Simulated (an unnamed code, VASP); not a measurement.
Y in VASP and in the unnamed code

```xyz
3
Lattice="3.5191 0.0000 0.0000 -1.7596 3.0476 0.0000 0.0000 0.0000 8.6123" Properties=species:S:1:pos:R:3 pbc="T T T"
Y     0.0000    0.0000    0.0000
Y     0.0000    2.0318    2.8708
Y     1.7596    1.0159    5.7415
```

Alike in both runs: functional PBEsol; k mesh 15 × 15 × 6; occupations gaussian, width 0.1 eV; no spin polarisation.

The unnamed code relaxed the structure, and its values are those at the end. VASP's run is a single point on that final structure, the one shown.

|  | VASP | unnamed code |
| --- | --- | --- |
| version | VASP 6.6.1 | unnamed code |
| potentials or method | VASP PAW PBE potentials, release 64 (Y_sv) | scalar-relativistic, plane waves, PAW |
| plane-wave cutoff (eV) | 520 | 420 |
| valence electrons in the cell | 33 | 33 |

|  | VASP | unnamed code | unnamed code less VASP |
| --- | --- | --- | --- |
| gap on the k mesh at the Fermi level (eV) | none | none | - |
| pressure (GPa) | -0.1 | 0.0 | +0.14 |

VASP's potentials were made for PBE, not for PBEsol. A gap of «none» marks a metal or a gap that the smearing closes.

Run times:

- unnamed code: 48 s of wall time on 1 thread of an Arm Neoverse V2, started by `dft run input.yaml --threads 1 --pin off --max-ram 2560MiB --backend cpu --events-out ev --progress --plain --runs-dir out`.

Each run was timed once on a shared host, so it is rough. The unnamed code's time covers its whole relaxation, of 4 steps. The unnamed code was a development build. These times show the scale of the cost.
